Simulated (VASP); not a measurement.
# B3N4 in VASP: a series of runs

Runs on B3N4. Level: PBE+D3(BJ). Tasks: single point.

All numbers are computed with VASP 6.6.1; they aren't measurements. Logs are shortened: lines on timing, memory, paths and dates and some standing lists are left out, and cuts for length are marked.

**1. The cell of the first run**

The cell holds a slab with vacuum, 14 atoms: a = 5.011 Å, b = 3.601 Å, c = 23.441 Å, α = 90.00°, β = 90.00°, γ = 110.36°.

**2. Single point, PBE+D3(BJ)**

INCAR reads:

```
SYSTEM = B3N4
  PREC = Accurate
  ENCUT = 520
  EDIFF = 1E-6
  ISMEAR = 0
  SIGMA = 0.05
  LREAL = .False.
  LASPH = .True.
  NELM = 80
  ALGO = Normal
  ISIF = 2
  LWAVE = .False.
  LCHARG = .True.
  LDIPOL = .True.
  IDIPOL = 3
  DIPOL = 0.5 0.5 0.315
  GGA = PE
  IVDW = 12
  LELF = .True.
  LVHAR = .True.
  LVACPOTAV = .True.
  NBANDS = 42
```

KPOINTS reads:

```
Automatic mesh
0
Gamma
  6 8 1
  0 0 0
```

POSCAR reads:

```
B3N4
1.0
    5.0107822389      0.0000000000      0.0000000000
   -1.2526955597      3.3759068817      0.0000000000
    0.0000000000      0.0000000000     23.4409409452
N B
8 6
Direct
    0.0225224603      0.0900898411      0.1706416141
    0.5225224603      0.0900898411      0.1706416141
    0.3069455752      0.2277823008      0.2610541488
    0.8069455752      0.2277823008      0.2610541488
    0.0866484587      0.3466275527      0.3533460338
    0.5866484587      0.3466275527      0.3533460338
    0.3437108248      0.3748772852      0.5264695207
    0.3437108248      0.3748772852      0.5733959646
    0.2842051402      0.1368205610      0.2007528062
    0.7842051402      0.1368205610      0.2007528062
    0.0673540684      0.2694189847      0.2895469474
    0.5673540684      0.2694189847      0.2895469474
    0.3437108248      0.3748772852      0.3814241487
    0.8437108248      0.3748772852      0.3814241487
```

Potentials or basis: VASP PAW PBE potentials, release 64 (N, B).

Command:

```console
$ cat potpaw_PBE.64/N/POTCAR potpaw_PBE.64/B/POTCAR > POTCAR
$ mpirun -np 1 vasp_std > vasp.out
```

OUTCAR:

```text
SYSTEM = B3N4
   PREC = Accurate
   ENCUT = 520
   EDIFF = 1E-6
   ISMEAR = 0
   LREAL = .False.
   LASPH = .True.
   NELM = 80
   ISIF = 2
   GGA = PE
   IVDW = 12
 IVDW          = 12

 ion  position               nearest neighbor table
   1  0.023  0.090  0.171-   9 1.45  10 1.45
   2  0.523  0.090  0.171-  10 1.45   9 1.45
   3  0.307  0.228  0.261-  12 1.43  11 1.43   9 1.45
   4  0.807  0.228  0.261-  11 1.43  12 1.43  10 1.45
   5  0.087  0.347  0.353-  13 1.42  14 1.42  11 1.52
   6  0.587  0.347  0.353-  14 1.42  13 1.42  12 1.52
   7  0.344  0.375  0.526-   8 1.10
   8  0.344  0.375  0.573-   7 1.10
   9  0.284  0.137  0.201-   3 1.45   1 1.45   2 1.45
  10  0.784  0.137  0.201-   4 1.45   2 1.45   1 1.45
  11  0.067  0.269  0.290-   4 1.43   3 1.43   5 1.52
  12  0.567  0.269  0.290-   3 1.43   4 1.43   6 1.52
  13  0.344  0.375  0.381-   5 1.42   6 1.42
  14  0.844  0.375  0.381-   6 1.42   5 1.42

  Warning from LATTYP: Monoclinic adjustment (A1->A3, A2->A1, A3->A2)!
  LATTYP: Found a simple monoclinic cell.
 ALAT       =     3.6008323259
 B/A-ratio  =     6.5098673928
 C/A-ratio  =     1.3915622238
 COS(beta)  =    -0.3478905559

  Lattice vectors:

 A1 = (  -1.2526955597,   3.3759068817,   0.0000000000)
 A2 = (   0.0000000000,   0.0000000000,  23.4409409452)
 A3 = (   5.0107822389,   0.0000000000,   0.0000000000)

Analysis of symmetry for initial positions (statically):
=====================================================================
 Subroutine PRICEL returns:
 Original cell was already a primitive cell.

 Routine SETGRP: Setting up the symmetry group for a
 simple monoclinic supercell.

 Subroutine GETGRP returns: Found  1 space group operations
 (whereof  1 operations were pure point group operations)
 out of a pool of  4 trial point group operations.

The static configuration has the point symmetry C_1 .

Analysis of symmetry for dynamics (positions and initial velocities):
=====================================================================
 Subroutine PRICEL returns:
 Original cell was already a primitive cell.

 Routine SETGRP: Setting up the symmetry group for a
 simple monoclinic supercell.

 Subroutine GETGRP returns: Found  1 space group operations
 (whereof  1 operations were pure point group operations)
 out of a pool of  4 trial point group operations.

The dynamic configuration has the point symmetry C_1 .

 Subroutine INISYM returns: Found  1 space group operations
 (whereof  1 operations are pure point group operations),
 and found     1 'primitive' translations

----------------------------------------------------------------------------------------

                                     Primitive cell

  volume of cell :     396.5254

  direct lattice vectors                    reciprocal lattice vectors
     5.010782239  0.000000000  0.000000000     0.199569638  0.074054175  0.000000000
    -1.252695560  3.375906882  0.000000000     0.000000000  0.296216701  0.000000000
     0.000000000  0.000000000 23.440940945     0.000000000  0.000000000  0.042660404

  length of vectors
     5.010782239  3.600832326 23.440940945     0.212866300  0.296216701  0.042660404

  position of ions in fractional coordinates (direct lattice)
     0.022522460  0.090089841  0.170641614
     0.522522460  0.090089841  0.170641614
     0.306945575  0.227782301  0.261054149
     0.806945575  0.227782301  0.261054149
     0.086648459  0.346627553  0.353346034
     0.586648459  0.346627553  0.353346034
     0.343710825  0.374877285  0.526469521
     0.343710825  0.374877285  0.573395965
     0.284205140  0.136820561  0.200752806
     0.784205140  0.136820561  0.200752806
     0.067354068  0.269418985  0.289546947
     0.567354068  0.269418985  0.289546947
     0.343710825  0.374877285  0.381424149
     0.843710825  0.374877285  0.381424149

  ion indices of the primitive-cell ions
   primitive index   ion index
                 1           1
                 2           2
                 3           3
                 4           4
                 5           5
                 6           6
                 7           7
                 8           8
                 9           9
                10          10
                11          11
                12          12
                13          13
                14          14

----------------------------------------------------------------------------------------

 KPOINTS: Automatic mesh

Automatic generation of k-mesh.
 Grid dimensions read from file:
 generate k-points for:    6    8    1

 Generating k-lattice:

  Cartesian coordinates                     Fractional coordinates (reciprocal lattice)
     0.033261606  0.012342363  0.000000000     0.166666667  0.000000000  0.000000000
     0.000000000  0.037027088  0.000000000     0.000000000  0.125000000  0.000000000
     0.000000000  0.000000000  0.042660404     0.000000000  0.000000000  1.000000000

  Length of vectors
     0.035477717  0.037027088  0.042660404

  Shift w.r.t. Gamma in fractional coordinates (k-lattice)
     0.000000000  0.000000000  0.000000000

 Subroutine IBZKPT returns following result:
 ===========================================

 Found     26 irreducible k-points:

 Following reciprocal coordinates:
            Coordinates               Weight
  0.000000  0.000000  0.000000      1.000000
  0.166667  0.000000  0.000000      2.000000
  0.333333  0.000000  0.000000      2.000000
  0.500000  0.000000  0.000000      1.000000
  0.000000  0.125000  0.000000      2.000000
  0.166667  0.125000  0.000000      2.000000
[... 16 lines left out ...]
  0.000000  0.500000  0.000000      1.000000
  0.166667  0.500000  0.000000      2.000000
 [... further k-points ...]
   k-points           NKPTS =     26   k-points in BZ     NKDIM =     26   number of bands    NBANDS=     42
   number of dos      NEDOS =    301   number of ions     NIONS =     14
   total plane-waves  NPLWV = 201600
   dimension x,y,z NGX =    40 NGY =   28 NGZ =  180
   dimension x,y,z NGXF=    80 NGYF=   56 NGZF=  360
   ions per type =               8   6
   NGX,Y,Z   is equivalent  to a cutoff of  13.27, 12.93, 12.77 a.u.
   NGXF,Y,Z  is equivalent  to a cutoff of  26.54, 25.85, 25.53 a.u.
 SYSTEM =  B3N4
   PREC   = accura    normal or accurate (medium, high low for compatibility)
   ISTART =      0    job   : 0-new  1-cont  2-samecut
   ICHARG =      2    charge: 1-file 2-atom 10-const
   ISPIN  =      1    spin polarized calculation?
   LNONCOLLINEAR =      F non collinear calculations
   LSORBIT =      F    spin-orbit coupling
   LASPH  =      T    aspherical Exc in radial PAW
   ENCUT  =  520.0 eV  38.22 Ry    6.18 a.u.   9.32  6.70 43.58*2*pi/ulx,y,z
   NELM   =     80;   NELMIN=  2; NELMDL= -5     # of ELM steps
   EDIFF  = 0.1E-05   stopping-criterion for ELM
   LREAL  =      F    real-space projection
[... 7 lines left out ...]
   TEBEG  =    0.0;   TEEND  =   0.0 temperature during run
   PSTRESS=    0.0 pullay stress
   NELECT =      58.0000    total number of electrons
   NUPDOWN=      -1.0000    fix difference up-down
   EMIN   =  10.00;   EMAX   =-10.00  energy-range for DOS
   EFERMI =   0.00;   METHOD = LEGACY
   ISMEAR =     0;   SIGMA  =   0.05  broadening in eV -4-tet -1-fermi 0-gaus
   EFERMI_NEDOS =   21; number of points for ismear=-14 and -15
   IALGO  =     38    algorithm
   IMIX   =      4    mixing-type and parameters
     AMIX     =   0.40;   BMIX     =  1.00
     AMIX_MAG =   1.60;   BMIX_MAG =  1.00
  volume/ion in A,a.u.               =      28.32       191.13
  Fermi-wavevector in a.u.,A,eV,Ry     =   0.862569  1.630019 10.123077  0.744025
  Thomas-Fermi vector in A             =   1.980390
   LORBIT       =      0    0 simple, 1 ext, 2 COOP (PROOUT), +10 PAW based schemes
   GGA     = PE    functional components
   LHFCALC =     F    Hartree Fock is set to
   AEXX    =    0.0000 exact exchange contribution
   IVDW    =    12    specifies the selected vdW correction
   LEPSILON=     F    determine dielectric tensor
   LRPA    =     F    only Hartree local field effects (RPA)
 non-spin polarized calculation
 Gauss-broadening in eV      SIGMA  =   0.05
  energy-cutoff  :      520.00
  volume of cell :      396.53
 maximum number of plane-waves:     10722
 NGX is ok and might be reduce to    40

 dipolmoment           0.000000      0.000000      0.002923 electrons x Angstroem

 number of electron      58.0000003 magnetization

 dipolmoment           0.000000      0.000000     -0.332215 electrons x Angstroem

 Free energy of the ion-electron system (eV)
  ---------------------------------------------------
  ext. energy  EPLUGINS =         0.00000000
  ---------------------------------------------------
  free energy    TOTEN  =      -109.33954580 eV

  energy without entropy =     -109.32663415  energy(sigma->0) =     -109.33308997

 E-fermi :  -3.2567     XC(G=0):  -4.2868

 val. band max:       -3.2612322243   @ k =   0.3333   0.2500   0.0000
 cond. band min:      -3.2463576445   @ k =   0.0000   0.0000   0.0000
 fundamental gap:      0.0148745799
 Fermi energy:        -3.2566668219

 k-point     1 :       0.0000    0.0000    0.0000
  band No.  band energies     occupation
      1     -27.0247      2.00000
      2     -22.8033      2.00000
      3     -21.2477      2.00000
      4     -20.5576      2.00000
      5     -19.7563      2.00000
      6     -18.0067      2.00000
[... 1045 lines left out ...]
     40       4.0306      0.00000
     41       4.5833      0.00000

 [... further k-points ...]

 [bands above 41 left out]

------------------------ aborting loop because EDIFF is reached ----------------------------------------

 Edisp (eV)   -1.42288

 E8    (eV) :    -0.4313

  FORCE on cell =-STRESS in cart. coord.  units (eV):
  Direction    XX          YY          ZZ          XY          YZ          ZX
  --------------------------------------------------------------------------------------
  -------------------------------------------------------------------------------------
  Total      -3.70051    -0.81708     6.16010     0.00346     0.93541     0.00327
  in kB     -14.95205    -3.30144    24.89013     0.01398     3.77955     0.01321
  external pressure =        2.21 kB  Pullay stress =        0.00 kB

 VOLUME and BASIS-vectors are now :
 -----------------------------------------------------------------------------
  energy-cutoff  :      520.00
  volume of cell :      396.53
      direct lattice vectors                 reciprocal lattice vectors
     5.010782239  0.000000000  0.000000000     0.199569638  0.074054175  0.000000000
    -1.252695560  3.375906882  0.000000000     0.000000000  0.296216701  0.000000000
     0.000000000  0.000000000 23.440940945     0.000000000  0.000000000  0.042660404

 POSITION                                       TOTAL-FORCE (eV/Angst)
 -----------------------------------------------------------------------------------
      0.00000      0.30413      4.00000         0.002385      0.243364      1.776075
      2.50539      0.30413      4.00000        -0.002942      0.243235      1.777305
      1.25270      0.76897      6.11935        -0.000215      0.427428      2.146867
      3.75809      0.76897      6.11935        -0.000595      0.431452      2.163372
     -0.00004      1.17018      8.28276         0.050683      0.011422      0.023090
      2.50535      1.17018      8.28276        -0.050009     -0.002949      0.024642
      1.25265      1.26555     12.34094         0.000024     -0.007252     -2.094049
      1.25265      1.26555     13.44094        -0.000028      0.003114      2.150357
      1.25270      0.46189      4.70583        -0.000216     -0.677044     -3.939068
      3.75809      0.46189      4.70583         0.000267     -0.680445     -3.952279
     -0.00000      0.90953      6.78725         0.022853     -0.004523     -0.026110
      2.50539      0.90953      6.78725        -0.022699     -0.009576     -0.026087
      1.25265      1.26555      8.94094        -0.000326      0.000420     -0.193129
      3.75804      1.26555      8.94094         0.000817      0.021353      0.169014
 -----------------------------------------------------------------------------------
    total drift:                               -0.000076     -0.000012      0.000800

  FREE ENERGIE OF THE ION-ELECTRON SYSTEM (eV)
  ---------------------------------------------------
  free  energy   TOTEN  =      -110.7624280111 eV

  energy  without entropy=     -110.7495163684  energy(sigma->0) =     -110.75597219

 vacuum level on the upper side and lower side of the slab         1.693         5.247
```

It took 9.9 min on 1 thread of Intel Xeon 6975P-C (Granite Rapids), shared host; peak memory 0.69 GiB.

Results:

```
Free energy                : -110.7624 eV
Largest force              : 4.010 eV/Å
Band gap on the k mesh     : zero (bands 29 and 30 overlap by 0.42 eV)
Dispersion energy per atom : -0.102 eV
```

Forces in eV/Å, atoms in the order of the input:
```
N    0.002  0.243  1.776
N   -0.003  0.243  1.777
N    0.000  0.427  2.147
N   -0.001  0.431  2.163
N    0.051  0.011  0.023
N   -0.050 -0.003  0.025
N    0.000 -0.007 -2.094
N    0.000  0.003  2.150
B    0.000 -0.677 -3.939
B    0.000 -0.680 -3.952
B    0.023 -0.005 -0.026
B   -0.023 -0.010 -0.026
B    0.000  0.000 -0.193
B    0.001  0.021  0.169
```

Levels at points of the mesh, in eV from the Fermi level:
```tsv
k point	band 26	band 27	band 28	band 29	band 30	band 31	band 32	band 33
(0.00, 0.00, 0.00)	-1.55	-0.83	-0.54	0.01	0.21	0.37	1.45	2.69
(0.50, 0.00, 0.00)	-0.74	-0.74	-0.35	-0.28	-0.21	-0.20	2.47	3.11
(0.00, 0.50, 0.00)	-2.09	-0.54	-0.24	0.21	0.37	0.57	1.44	2.13
(0.50, 0.50, 0.00)	-1.56	-1.56	-0.16	-0.16	0.24	0.27	2.21	2.75
```

Caveat: the standard files for N, O and F lose accuracy on very short bonds.

**3. Single point, PBE+D3(BJ)**

INCAR reads:

```
SYSTEM = B3N4
PREC = Accurate
ENCUT = 520
EDIFF = 1E-6
ISMEAR = 0
SIGMA = 0.05
LREAL = .FALSE.
LASPH = .TRUE.
NELM = 80
ALGO = Normal
ISIF = 2
LWAVE = .FALSE.
LCHARG = .TRUE.
LDIPOL = .TRUE.
IDIPOL = 3
DIPOL = 0.5 0.5 0.315
GGA = PE
IVDW = 12
LELF = .TRUE.
LVHAR = .TRUE.
LVACPOTAV = .TRUE.
NBANDS = 42
```

KPOINTS reads:

```
Automatic mesh
0
G
  6 8 1
  0 0 0
```

Edit POSCAR of step 2 so:

```diff
@@ -14,4 +14,4 @@
     0.5866484587      0.3466275527      0.3533460338
-    0.3437108248      0.3748772852      0.5264695207
-    0.3437108248      0.3748772852      0.5733959646
+    0.3437108248      0.8748772852      0.5264695207
+    0.3437108248      0.8748772852      0.5733959646
     0.2842051402      0.1368205610      0.2007528062
```

Potentials or basis: VASP PAW PBE potentials, release 64 (N, B).

Command:

```console
$ cat potpaw_PBE.64/N/POTCAR potpaw_PBE.64/B/POTCAR > POTCAR
$ mpirun -np 1 vasp_std > vasp.out
```

Wall time 13 min (1 thread of Intel Xeon 6975P-C (Granite Rapids), shared host); peak memory 0.69 GiB.

The run converged. Its results:

```
Free energy                : -110.7805 eV
Largest force              : 4.027 eV/Å
Band gap on the k mesh     : zero (bands 29 and 30 overlap by 0.42 eV)
Dispersion energy per atom : -0.102 eV
```

Forces in eV/Å, atoms in the order of the input:
```
N    0.008  0.246  1.788
N   -0.009  0.247  1.787
N    0.000  0.427  2.146
N    0.000  0.428  2.156
N    0.030  0.020  0.015
N   -0.029 -0.013  0.000
N   -0.001  0.006 -2.148
N    0.000 -0.003  2.155
B    0.000 -0.677 -3.939
B    0.000 -0.684 -3.969
B    0.015  0.000 -0.024
B   -0.015 -0.013 -0.020
B    0.011  0.002 -0.058
B   -0.010  0.013  0.110
```

Levels at points of the mesh, in eV from the Fermi level:
```tsv
k point	band 25	band 26	band 27	band 28	band 29	band 30	band 31	band 32	band 33	band 34
(0.00, 0.00, 0.00)	-2.05	-1.55	-0.82	-0.54	0.01	0.22	0.37	1.46	2.85	2.99
(0.50, 0.00, 0.00)	-3.49	-0.74	-0.74	-0.34	-0.26	-0.21	-0.21	2.63	3.27	3.47
(0.00, 0.50, 0.00)	-2.61	-2.09	-0.54	-0.26	0.21	0.37	0.51	1.46	2.46	2.82
(0.50, 0.50, 0.00)	-4.44	-1.56	-1.56	-0.16	-0.16	0.20	0.27	2.46	2.82	2.99
```

Caveat: the standard files for N, O and F lose accuracy on very short bonds.

[end of part 1 of 2]
